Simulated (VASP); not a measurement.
# MoN2 (R3m) in VASP: relaxation of shape and atoms at fixed volume with PBEsol

Aim: the relaxation of shape and atoms at fixed volume of MoN2 with PBEsol.

Everything below comes from runs of VASP 6.6.1. Logs are shortened: lines on timing, memory, paths and dates and some standing lists are left out, and cuts for length are marked.

### Step 1. The cell of the first run

The structure is trigonal, space group R3m (No. 160). The conventional cell has a = 3.006 Å, b = 3.006 Å, c = 10.881 Å, α = 90.00°, β = 90.00°, γ = 120.00°. Mo (site symmetry 3m) has 7 N at 1.93 to 2.45 Å within 2.6 Å. N (site symmetry 3m) has 4 N at 2.02 to 2.37 Å and 4 Mo at 2.10 to 2.45 Å within 2.7 Å. N (site symmetry 3m) has 3 Mo at 1.93 Å and 4 N at 2.02 to 2.37 Å within 2.6 Å.

### Step 2. Relaxation of shape and atoms at fixed volume, PBEsol (9.46 Å³/atom)

The input, INCAR:

```
SYSTEM = MoN2
PREC     = Accurate       ! precision mode
ENCUT    = 600            ! plane-wave cutoff, eV
EDIFF    = 1E-7           ! SCF threshold, eV
ISMEAR   = 0              ! smearing method
SIGMA    = 0.1            ! smearing width, eV
LREAL    = .FALSE.        ! projectors in reciprocal space
LASPH    = .TRUE.         ! aspherical terms in the spheres
NELM     = 120            ! most SCF steps
ALGO     = Normal         ! electronic algorithm
ISIF     = 4              ! what is computed and relaxed
LWAVE    = .FALSE.        ! write WAVECAR
LCHARG   = .FALSE.        ! write CHGCAR
GGA      = PS             ! functional
IBRION   = 2              ! ionic algorithm
NSW      = 50             ! ionic steps
EDIFFG   = -0.01          ! ionic threshold
GGA_COMPAT= .FALSE.      
NELMIN   = 4
```

The input, KPOINTS:

```
regular mesh
0
G
  18 18 18
  0 0 0
```

The input, POSCAR:

```
MoN2
1.0
    1.5029835097      0.8677479328      3.6270169232
   -1.5029835097      0.8677479328      3.6270169232
    0.0000000000     -1.7354958690      3.6270169224
Mo N
1 2
Direct
    1.0081777131      0.0081777131      0.0081777131
    0.2332304281      0.2332304281      0.2332304281
    0.4185918588      0.4185918588      0.4185918588
```

Potentials or basis: VASP PAW PBE potentials, release 64 (Mo_sv, N).

Run with:

```bash
$ cat potpaw_PBE.64/Mo_sv/POTCAR potpaw_PBE.64/N/POTCAR > POTCAR
$ mpirun -np 1 vasp_std > vasp.out
```

OUTCAR:

```text
SYSTEM = MoN2
   PREC = Accurate
   ENCUT = 600
   EDIFF = 1E-7
   ISMEAR = 0
   LREAL = .FALSE.
   LASPH = .TRUE.
   NELM = 120
   ISIF = 4
   GGA = PS
   IBRION = 2
   NSW = 50
   EDIFFG = -0.01
   NELMIN = 4

 ion  position               nearest neighbor table
   1  0.008  0.008  0.008-   3 1.93   3 1.93   3 1.93   2 2.10   2 2.10   2 2.10   2 2.45
   2  0.233  0.233  0.233-   1 2.10   1 2.10   1 2.10   1 2.45
   3  0.419  0.419  0.419-   1 1.93   1 1.93   1 1.93

  LATTYP: Found a trigonal (rhomboedric) cell.
 ALAT       =     4.0208453920
 COS(alpha) =     0.7205502800

  Lattice vectors:

 A1 = (   1.5029835097,   0.8677479328,   3.6270169232)
 A2 = (  -1.5029835097,   0.8677479328,   3.6270169232)
 A3 = (   0.0000000000,  -1.7354958690,   3.6270169224)

Analysis of symmetry for initial positions (statically):
=====================================================================
 Subroutine PRICEL returns:
 Original cell was already a primitive cell.

 Routine SETGRP: Setting up the symmetry group for a
 trigonal (rhombohedral) supercell.

 Subroutine GETGRP returns: Found  6 space group operations
 (whereof  6 operations were pure point group operations)
 out of a pool of 12 trial point group operations.

The static configuration has the point symmetry C_3v.

Analysis of symmetry for dynamics (positions and initial velocities):
=====================================================================
 Subroutine PRICEL returns:
 Original cell was already a primitive cell.

 Routine SETGRP: Setting up the symmetry group for a
 trigonal (rhombohedral) supercell.

 Subroutine GETGRP returns: Found  6 space group operations
 (whereof  6 operations were pure point group operations)
 out of a pool of 12 trial point group operations.

The dynamic configuration has the point symmetry C_3v.

 Subroutine INISYM returns: Found  6 space group operations
 (whereof  6 operations are pure point group operations),
 and found     1 'primitive' translations

----------------------------------------------------------------------------------------

                                     Primitive cell

  volume of cell :      28.3824

  direct lattice vectors                    reciprocal lattice vectors
     1.502983510  0.867747933  3.627016923     0.332671647  0.192068065  0.091902889
    -1.502983510  0.867747933  3.627016923    -0.332671647  0.192068065  0.091902889
     0.000000000 -1.735495869  3.627016922     0.000000000 -0.384136130  0.091902889

  length of vectors
     4.020845392  4.020845392  4.020845392     0.394976844  0.394976844  0.394976844

  position of ions in fractional coordinates (direct lattice)
     0.008177713  0.008177713  0.008177713
     0.233230428  0.233230428  0.233230428
     0.418591859  0.418591859  0.418591859

  ion indices of the primitive-cell ions
   primitive index   ion index
                 1           1
                 2           2
                 3           3

----------------------------------------------------------------------------------------

 KPOINTS: regular mesh

Automatic generation of k-mesh.
 Grid dimensions read from file:
 generate k-points for:   18   18   18

 Generating k-lattice:

  Cartesian coordinates                     Fractional coordinates (reciprocal lattice)
     0.018481758  0.010670448  0.005105716     0.055555556  0.000000000 -0.000000000
    -0.018481758  0.010670448  0.005105716     0.000000000  0.055555556 -0.000000000
     0.000000000 -0.021340896  0.005105716     0.000000000  0.000000000  0.055555556

  Length of vectors
     0.021943158  0.021943158  0.021943158

  Shift w.r.t. Gamma in fractional coordinates (k-lattice)
     0.000000000  0.000000000  0.000000000

 Subroutine IBZKPT returns following result:
 ===========================================

 Found    580 irreducible k-points:

 Following reciprocal coordinates:
            Coordinates               Weight
  0.000000  0.000000  0.000000      1.000000
  0.055556 -0.000000 -0.000000      6.000000
  0.111111 -0.000000 -0.000000      6.000000
  0.166667  0.000000  0.000000      6.000000
  0.222222 -0.000000  0.000000      6.000000
  0.277778 -0.000000 -0.000000      6.000000
[... 16 lines left out ...]
 -0.277778  0.055556  0.000000     12.000000
 -0.222222  0.055556  0.000000     12.000000
 [... further k-points ...]
   k-points           NKPTS =    580   k-points in BZ     NKDIM =    580   number of bands    NBANDS=     16
   number of dos      NEDOS =    301   number of ions     NIONS =      3
   total plane-waves  NPLWV =  32768
   dimension x,y,z NGX =    32 NGY =   32 NGZ =   32
   dimension x,y,z NGXF=    64 NGYF=   64 NGZF=   64
   ions per type =               1   2
   NGX,Y,Z   is equivalent  to a cutoff of  13.23, 13.23, 13.23 a.u.
   NGXF,Y,Z  is equivalent  to a cutoff of  26.46, 26.46, 26.46 a.u.
 SYSTEM =  MoN2
   PREC   = accura    normal or accurate (medium, high low for compatibility)
   ISTART =      0    job   : 0-new  1-cont  2-samecut
   ICHARG =      2    charge: 1-file 2-atom 10-const
   ISPIN  =      1    spin polarized calculation?
   LNONCOLLINEAR =      F non collinear calculations
   LSORBIT =      F    spin-orbit coupling
   LASPH  =      T    aspherical Exc in radial PAW
   ENCUT  =  600.0 eV  44.10 Ry    6.64 a.u.   8.03  8.03  8.03*2*pi/ulx,y,z
   NELM   =    120;   NELMIN=  4; NELMDL= -5     # of ELM steps
   EDIFF  = 0.1E-06   stopping-criterion for ELM
   LREAL  =      F    real-space projection
   EDIFFG = -.1E-01   stopping-criterion for IOM
   NSW    =     50    number of steps for IOM
   IBRION =      2    ionic relax: 0-MD 1-quasi-New 2-CG
   NFREE  =      1    steps in history (QN), initial steepest desc. (CG)
   ISIF   =      4    stress and relaxation
   ISYM   =      2    0-nonsym 1-usesym 2-fastsym
   POTIM  = 0.5000    time-step for ionic-motion
   TEBEG  =    0.0;   TEEND  =   0.0 temperature during run
   PSTRESS=    0.0 pullay stress
   NELECT =      24.0000    total number of electrons
   NUPDOWN=      -1.0000    fix difference up-down
   EMIN   =  10.00;   EMAX   =-10.00  energy-range for DOS
   EFERMI =   0.00;   METHOD = LEGACY
   ISMEAR =     0;   SIGMA  =   0.10  broadening in eV -4-tet -1-fermi 0-gaus
   EFERMI_NEDOS =   21; number of points for ismear=-14 and -15
   IALGO  =     38    algorithm
   IMIX   =      4    mixing-type and parameters
     AMIX     =   0.40;   BMIX     =  1.00
     AMIX_MAG =   1.60;   BMIX_MAG =  1.00
  volume/ion in A,a.u.               =       9.46        63.84
  Fermi-wavevector in a.u.,A,eV,Ry     =   1.548088  2.925462 32.607411  2.396577
  Thomas-Fermi vector in A             =   2.653089
   LORBIT       =      0    0 simple, 1 ext, 2 COOP (PROOUT), +10 PAW based schemes
   GGA     = PS    functional components
   LHFCALC =     F    Hartree Fock is set to
   AEXX    =    0.0000 exact exchange contribution
   IVDW    =     0    specifies the selected vdW correction
   LEPSILON=     F    determine dielectric tensor
   LRPA    =     F    only Hartree local field effects (RPA)
 conjugate gradient relaxation of ions
 non-spin polarized calculation
 Gauss-broadening in eV      SIGMA  =   0.10
  energy-cutoff  :      600.00
  volume of cell :       28.38
 maximum number of plane-waves:       964
   NGX = 17   NGY = 17   NGZ = 17

--------------------------------------- Ionic step        1  -------------------------------------------

 number of electron      23.9999999 magnetization

 Free energy of the ion-electron system (eV)
  ---------------------------------------------------
  ext. energy  EPLUGINS =         0.00000000
  ---------------------------------------------------
  free energy    TOTEN  =       -27.86054709 eV

  energy without entropy =      -27.85571874  energy(sigma->0) =      -27.85813291

------------------------ aborting loop because EDIFF is reached ----------------------------------------

  FORCE on cell =-STRESS in cart. coord.  units (eV):
  Direction    XX          YY          ZZ          XY          YZ          ZX
  --------------------------------------------------------------------------------------
  -------------------------------------------------------------------------------------
  Total        4.3434497      4.3434497      3.8618030      0.0000000      0.0000000      0.0000000
  in kB      245.1866068    245.1866068    217.9977760      0.0000000      0.0000000      0.0000000
  external PRESSURE =     236.1236632 kB  Pullay stress =       0.0000000 kB
[... 170 lines left out ...]
  energy  without entropy=      -27.8685809940  energy(sigma->0) =      -27.87094941

--------------------------------------- Ionic step        6  -------------------------------------------

 number of electron      23.9999999 magnetization

 Free energy of the ion-electron system (eV)
  ---------------------------------------------------
  ext. energy  EPLUGINS =         0.00000000
  ---------------------------------------------------
  free energy    TOTEN  =       -27.87342750 eV

  energy without entropy =      -27.86862561  energy(sigma->0) =      -27.87102655

 E-fermi :  10.3964     XC(G=0): -13.2162

 val. band max:       10.3893848461   @ k =  -0.2778   0.1111  -0.0000
 cond. band min:      10.4014321131   @ k =  -0.2222   0.1667   0.0556
 fundamental gap:      0.0120472670
 Fermi energy:        10.3964341385

 k-point     1 :       0.0000    0.0000    0.0000
  band No.  band energies     occupation
      1     -51.6800      2.00000
      2     -25.7985      2.00000
      3     -25.6228      2.00000
      4     -25.6228      2.00000
      5      -7.7810      2.00000
      6      -1.6578      2.00000
[... 8 lines left out ...]
     15      13.0745      0.00000
     16      15.3520      0.00000
[... 420 lines left out ...]
  band No.  band energies     occupation
      1     -51.6349      2.00000
      2     -26.0416      2.00000
      3     -25.7344      2.00000
      4     -25.7173      2.00000
      5      -6.7966      2.00000
      6      -2.5062      2.00000
[... 8 lines left out ...]
     15      14.1868      0.00000
     16      14.9634      0.00000

 [... further k-points ...]

------------------------ aborting loop because EDIFF is reached ----------------------------------------

  FORCE on cell =-STRESS in cart. coord.  units (eV):
  Direction    XX          YY          ZZ          XY          YZ          ZX
  --------------------------------------------------------------------------------------
  -------------------------------------------------------------------------------------
  Total        3.4601339      3.4601339      3.4650289      0.0000000     -0.0000000      0.0000000
  in kB      195.3236603    195.3236603    195.5999802      0.0000000     -0.0000000      0.0000000
  external PRESSURE =     195.4157669 kB  Pullay stress =       0.0000000 kB
[... 18 lines left out ...]
  FREE ENERGIE OF THE ION-ELECTRON SYSTEM (eV)
  ---------------------------------------------------
  free  energy   TOTEN  =       -27.8734275025 eV

  energy  without entropy=      -27.8686256054  energy(sigma->0) =      -27.87102655

 reached required accuracy - stopping structural energy minimisation
```

Run time: 29 min. Hardware: 1 thread of Oxide Virtual Turin-like, shared host; peak memory 0.41 GiB.

What came out:

```
Free energy               : -27.8734 eV
Energy gained by relaxing : 4.3 meV/atom
Ionic steps               : 6
Pressure after relaxing   : 19.5 GPa
Band gap on the k mesh    : zero (bands 12 and 13 overlap by 3.10 eV)
```

The path:
```csv
step,energy change (eV),largest force (eV/Å),pressure (GPa),volume (Å³)
1,0.0000,0.5956,23.61,28.38
2,-0.0115,0.1995,18.95,28.38
3,-0.0120,0.1330,19.76,28.38
4,-0.0128,0.0307,19.56,28.38
5,-0.0128,0.0268,19.57,28.38
6,-0.0129,0.0017,19.54,28.38
```

Final structure:
```
Mo N
1.0
     1.50875    0.87107    3.59937
    -1.50875    0.87107    3.59937
     0.00000   -1.74215    3.59937
Mo N
1 2
Direct
  0.00806 0.00806 0.00806
  0.23130 0.23130 0.23130
  0.42064 0.42064 0.42064
```

Caveat: the PAW data sets were made with another functional, which shifts forces and pressure a little.
